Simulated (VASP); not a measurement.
# MgTi (P-6m2) in VASP: single point with LDA

Aim: the single point of MgTi with LDA.

All numbers are computed with VASP 6.6.1; they aren't measurements. Logs are shortened: lines on timing, memory, paths and dates and some standing lists are left out, and cuts for length are marked.

## 1. The cell of the first run

The structure is hexagonal, space group P-6m2 (No. 187). The conventional cell has a = 2.894 Å, b = 2.894 Å, c = 5.259 Å, α = 90.00°, β = 90.00°, γ = 120.00°. Within 3.8 Å of Mg (site symmetry -6m2) lie 6 Mg at 2.89 Å and 6 Ti at 3.12 Å. Within 3.8 Å of Ti (site symmetry -6m2) lie 6 Ti at 2.89 Å and 6 Mg at 3.12 Å.

## 2. Single point, LDA, collinear spin

File INCAR:

```
SYSTEM = MgTi
PREC = Accurate
ENCUT = 520
EDIFF = 1E-6
ISMEAR = -1
SIGMA = 0.03
LREAL = .FALSE.
LASPH = .TRUE.
NELM = 150
ALGO = Normal
ISIF = 2
LWAVE = .FALSE.
LCHARG = .FALSE.
ISPIN = 2
MAGMOM = 0 1.2
LORBIT = 11
NUPDOWN = 1.2
LMAXMIX = 4
GGA = CA
NBANDS = 18
```

File KPOINTS:

```
regular mesh
0
G
  13 13 6
  0 0 0
```

File POSCAR:

```
MgTi
1.0
    2.8943431265      0.0000000000      0.0000000000
   -1.4471715632      2.5065746748      0.0000000000
    0.0000000000      0.0000000000      5.2589210000
Mg Ti
1 1
Direct
    0.0000000000      0.0000000000      0.0000000000
    0.6666666667      0.3333333333      0.5000000000
```

Potentials or basis: VASP PAW LDA potentials, release 64 (Mg, Ti_sv).

Launch:

```bash
$ cat potpaw_LDA.64/Mg/POTCAR potpaw_LDA.64/Ti_sv/POTCAR > POTCAR
$ mpirun -np 1 vasp_std > vasp.out
```

OUTCAR:

```text
SYSTEM = MgTi
   PREC = Accurate
   ENCUT = 520
   EDIFF = 1E-6
   ISMEAR = -1
   LREAL = .FALSE.
   LASPH = .TRUE.
   NELM = 150
   ISIF = 2
   ISPIN = 2
   LORBIT = 11
   NUPDOWN = 1.2
   GGA = CA

 ion  position               nearest neighbor table
   1  0.000  0.000  0.000-   2 3.12   2 3.12   2 3.12   2 3.12   2 3.12   2 3.12
   2  0.667  0.333  0.500-   1 3.12   1 3.12   1 3.12   1 3.12   1 3.12   1 3.12

  LATTYP: Found a hexagonal cell.
 ALAT       =     2.8943431265
 C/A-ratio  =     1.8169652906

  Lattice vectors:

 A1 = (   2.8943431265,   0.0000000000,   0.0000000000)
 A2 = (  -1.4471715632,   2.5065746748,   0.0000000000)
 A3 = (   0.0000000000,   0.0000000000,   5.2589210000)

Analysis of symmetry for initial positions (statically):
=====================================================================
 Subroutine PRICEL returns:
 Original cell was already a primitive cell.

 Routine SETGRP: Setting up the symmetry group for a
 hexagonal supercell.

 Subroutine GETGRP returns: Found 12 space group operations
 (whereof 12 operations were pure point group operations)
 out of a pool of 24 trial point group operations.

The static configuration has the point symmetry D_3h.

Analysis of symmetry for dynamics (positions and initial velocities):
=====================================================================
 Subroutine PRICEL returns:
 Original cell was already a primitive cell.

 Routine SETGRP: Setting up the symmetry group for a
 hexagonal supercell.

 Subroutine GETGRP returns: Found 12 space group operations
 (whereof 12 operations were pure point group operations)
 out of a pool of 24 trial point group operations.

The dynamic configuration has the point symmetry D_3h.

Analysis of structural, dynamic, and magnetic symmetry:
=====================================================================
 Subroutine PRICEL returns:
 Original cell was already a primitive cell.

 Routine SETGRP: Setting up the symmetry group for a
 hexagonal supercell.

 Subroutine GETGRP returns: Found 12 space group operations
 (whereof 12 operations were pure point group operations)
 out of a pool of 24 trial point group operations.

The overall configuration has the point symmetry D_3h.

 Subroutine INISYM returns: Found 12 space group operations
 (whereof 12 operations are pure point group operations),
 and found     1 'primitive' translations

----------------------------------------------------------------------------------------

                                     Primitive cell

  volume of cell :      38.1529

  direct lattice vectors                    reciprocal lattice vectors
     2.894343126  0.000000000  0.000000000     0.345501537  0.199475406  0.000000000
    -1.447171563  2.506574675  0.000000000     0.000000000  0.398950811  0.000000000
     0.000000000  0.000000000  5.258921000     0.000000000  0.000000000  0.190153075

  length of vectors
     2.894343126  2.894343126  5.258921000     0.398950811  0.398950811  0.190153075

  position of ions in fractional coordinates (direct lattice)
     0.000000000  0.000000000  0.000000000
     0.666666667  0.333333333  0.500000000

  ion indices of the primitive-cell ions
   primitive index   ion index
                 1           1
                 2           2

----------------------------------------------------------------------------------------

 KPOINTS: regular mesh

Automatic generation of k-mesh.
 Grid dimensions read from file:
 generate k-points for:   13   13    6

 Generating k-lattice:

  Cartesian coordinates                     Fractional coordinates (reciprocal lattice)
     0.026577041  0.015344262  0.000000000     0.076923077  0.000000000  0.000000000
     0.000000000  0.030688524  0.000000000     0.000000000  0.076923077  0.000000000
     0.000000000  0.000000000  0.031692179     0.000000000  0.000000000  0.166666667

  Length of vectors
     0.030688524  0.030688524  0.031692179

  Shift w.r.t. Gamma in fractional coordinates (k-lattice)
     0.000000000  0.000000000  0.000000000

 Subroutine IBZKPT returns following result:
 ===========================================

 Found     84 irreducible k-points:

 Following reciprocal coordinates:
            Coordinates               Weight
  0.000000  0.000000  0.000000      1.000000
  0.076923  0.000000  0.000000      6.000000
  0.153846  0.000000  0.000000      6.000000
  0.230769  0.000000  0.000000      6.000000
  0.307692  0.000000  0.000000      6.000000
  0.384615  0.000000  0.000000      6.000000
[... 16 lines left out ...]
  0.076923  0.000000  0.166667     12.000000
  0.153846  0.000000  0.166667     12.000000
 [... further k-points ...]
   k-points           NKPTS =     84   k-points in BZ     NKDIM =     84   number of bands    NBANDS=     18
   number of dos      NEDOS =    301   number of ions     NIONS =      2
   total plane-waves  NPLWV =  23040
   dimension x,y,z NGX =    24 NGY =   24 NGZ =   40
   dimension x,y,z NGXF=    48 NGYF=   48 NGZF=   80
   ions per type =               1   1
   NGX,Y,Z   is equivalent  to a cutoff of  13.79, 13.79, 12.64 a.u.
   NGXF,Y,Z  is equivalent  to a cutoff of  27.57, 27.57, 25.29 a.u.
 SYSTEM =  MgTi
   PREC   = accura    normal or accurate (medium, high low for compatibility)
   ISTART =      0    job   : 0-new  1-cont  2-samecut
   ICHARG =      2    charge: 1-file 2-atom 10-const
   ISPIN  =      2    spin polarized calculation?
   LNONCOLLINEAR =      F non collinear calculations
   LSORBIT =      F    spin-orbit coupling
   LASPH  =      T    aspherical Exc in radial PAW
   ENCUT  =  520.0 eV  38.22 Ry    6.18 a.u.   5.38  5.38  9.78*2*pi/ulx,y,z
   NELM   =    150;   NELMIN=  2; NELMDL= -5     # of ELM steps
   EDIFF  = 0.1E-05   stopping-criterion for ELM
   LREAL  =      F    real-space projection
   EDIFFG = 0.1E-04   stopping-criterion for IOM
   NSW    =      0    number of steps for IOM
   IBRION =     -1    ionic relax: 0-MD 1-quasi-New 2-CG
   NFREE  =      0    steps in history (QN), initial steepest desc. (CG)
   ISIF   =      2    stress and relaxation
   ISYM   =      2    0-nonsym 1-usesym 2-fastsym
   POTIM  = 0.5000    time-step for ionic-motion
   TEBEG  =    0.0;   TEEND  =   0.0 temperature during run
   PSTRESS=    0.0 pullay stress
   NELECT =      14.0000    total number of electrons
   NUPDOWN=       1.2000    fix difference up-down
   EMIN   =  10.00;   EMAX   =-10.00  energy-range for DOS
   EFERMI =   0.00;   METHOD = LEGACY
   ISMEAR =    -1;   SIGMA  =   0.03  broadening in eV -4-tet -1-fermi 0-gaus
   EFERMI_NEDOS =   21; number of points for ismear=-14 and -15
   IALGO  =     38    algorithm
   IMIX   =      4    mixing-type and parameters
     AMIX     =   0.40;   BMIX     =  1.00
     AMIX_MAG =   1.60;   BMIX_MAG =  1.00
  volume/ion in A,a.u.               =      19.08       128.73
  Fermi-wavevector in a.u.,A,eV,Ry     =   1.172038  2.214831 18.689961  1.373673
  Thomas-Fermi vector in A             =   2.308473
   LORBIT       =     11    0 simple, 1 ext, 2 COOP (PROOUT), +10 PAW based schemes
   GGA     = CA    functional components
   LHFCALC =     F    Hartree Fock is set to
   AEXX    =    0.0000 exact exchange contribution
   IVDW    =     0    specifies the selected vdW correction
   LEPSILON=     F    determine dielectric tensor
   LRPA    =     F    only Hartree local field effects (RPA)
 spin polarized calculation
  energy-cutoff  :      520.00
  volume of cell :       38.15
 maximum number of plane-waves:      1063
 NGX is ok and might be reduce to    24

 number of electron      13.9999996 magnetization       1.1999999

 Free energy of the ion-electron system (eV)
  ---------------------------------------------------
  ext. energy  EPLUGINS =         0.00000000
  ---------------------------------------------------
  free energy    TOTEN  =        -9.85035362 eV

  energy without entropy =       -9.84116024  energy(sigma->0) =       -9.84575693

 E-fermi :   4.9447     XC(G=0): -10.2994

 val. band max:        5.2818256448   @ k =   0.3846   0.1538   0.3333
 cond. band min:       4.9636108306   @ k =   0.2308   0.1538   0.0000
 fundamental gap:     -0.3182148141
 Fermi energy:         5.2842864027

 spin component 1

 k-point     1 :       0.0000    0.0000    0.0000
  band No.  band energies     occupation
      1     -51.2452      1.00000
      2     -27.9256      1.00000
      3     -27.5500      1.00000
      4     -27.5500      1.00000
      5      -1.7960      1.00000
      6       2.4614      1.00000
[... 10 lines left out ...]
     17      21.2268      0.00000
     18      21.9085      0.00000
[... 463 lines left out ...]
 k-point    24 :       0.1538    0.0000    0.1667
  band No.  band energies     occupation
      1     -51.2260      1.00000
      2     -27.9077      1.00000
      3     -27.6698      1.00000
      4     -27.5773      1.00000
      5      -1.0519      1.00000
      6       2.3564      1.00000
[... 10 lines left out ...]
     17      19.9588      0.00000
     18      22.2867      0.00000

 [... further k-points ...]

 spin component 2

 k-point     1 :       0.0000    0.0000    0.0000
  band No.  band energies     occupation
      1     -50.6209      1.00000
      2     -27.3598      1.00000
      3     -26.9001      1.00000
      4     -26.9001      1.00000
      5      -1.4683      1.00000
      6       3.0930      1.00000
[... 10 lines left out ...]
     17      21.6733      0.00000
     18      22.1224      0.00000
[... 463 lines left out ...]
 k-point    24 :       0.1538    0.0000    0.1667
  band No.  band energies     occupation
      1     -50.6018      1.00000
      2     -27.3419      1.00000
      3     -27.0192      1.00000
      4     -26.9273      1.00000
      5      -0.7332      1.00000
      6       2.8502      1.00000
[... 10 lines left out ...]
     17      20.2783      0.00000
     18      22.7630      0.00000

 [... further k-points ...]

------------------------ aborting loop because EDIFF is reached ----------------------------------------

  FORCE on cell =-STRESS in cart. coord.  units (eV):
  Direction    XX          YY          ZZ          XY          YZ          ZX
  --------------------------------------------------------------------------------------
  -------------------------------------------------------------------------------------
  Total       -0.4518567     -0.4518567     -1.6632928     -0.0000000      0.0000000     -0.0000000
  in kB      -18.9750953    -18.9750953    -69.8476807     -0.0000000      0.0000000     -0.0000000
  external PRESSURE =     -35.9326237 kB  Pullay stress =       0.0000000 kB

 VOLUME and BASIS-vectors are now :
 -----------------------------------------------------------------------------
  energy-cutoff  :      520.00
  volume of cell :       38.15
      direct lattice vectors                 reciprocal lattice vectors
     2.894343126  0.000000000  0.000000000     0.345501537  0.199475406  0.000000000
    -1.447171563  2.506574675  0.000000000     0.000000000  0.398950811  0.000000000
     0.000000000  0.000000000  5.258921000     0.000000000  0.000000000  0.190153075

 POSITION                                       TOTAL-FORCE (eV/Angst)
 -----------------------------------------------------------------------------------
      0.00000      0.00000      0.00000         0.000000      0.000000      0.000000
      1.44717      0.83552      2.62946        -0.000000     -0.000000      0.000000
 -----------------------------------------------------------------------------------
    total drift:                               -0.000000      0.000000      0.000000

  FREE ENERGIE OF THE ION-ELECTRON SYSTEM (eV)
  ---------------------------------------------------
  free  energy   TOTEN  =        -9.8503536211 eV

  energy  without entropy=       -9.8411602366  energy(sigma->0) =       -9.84575693

 total charge

# of ion       s       p       d       tot
------------------------------------------
    1        0.230   0.170   0.019   0.419
    2        2.230   6.078   1.917  10.225
--------------------------------------------------
tot          2.461   6.248   1.935  10.644

 magnetization (x)

# of ion       s       p       d       tot
------------------------------------------
    1        0.004   0.019   0.004   0.027
    2        0.008   0.048   0.689   0.745
--------------------------------------------------
tot          0.012   0.067   0.693   0.772
```

Run time: 89 s. Hardware: 1 thread of Intel Xeon 8259CL, shared host; peak memory 0.22 GiB.

Results:

```yaml
Free_energy: -9.8504 eV
Pressure: -3.6 GPa
Net_moment: 1.20 μB per cell
Site_moments: Mg +0.03; Ti +0.74 μB
Valence_electrons_inside_the_program's_atomic_spheres: Mg 0.42; Ti 10.22
```

Stress tensor (GPa, compression positive):
```
-1.90  0.00  0.00
 0.00 -1.90  0.00
 0.00  0.00 -6.98
```

Caveat: the stress differs along the axes, from -7 to -2 GPa; the total moment is fixed, so each spin has its own Fermi level and the state may be an excited one.
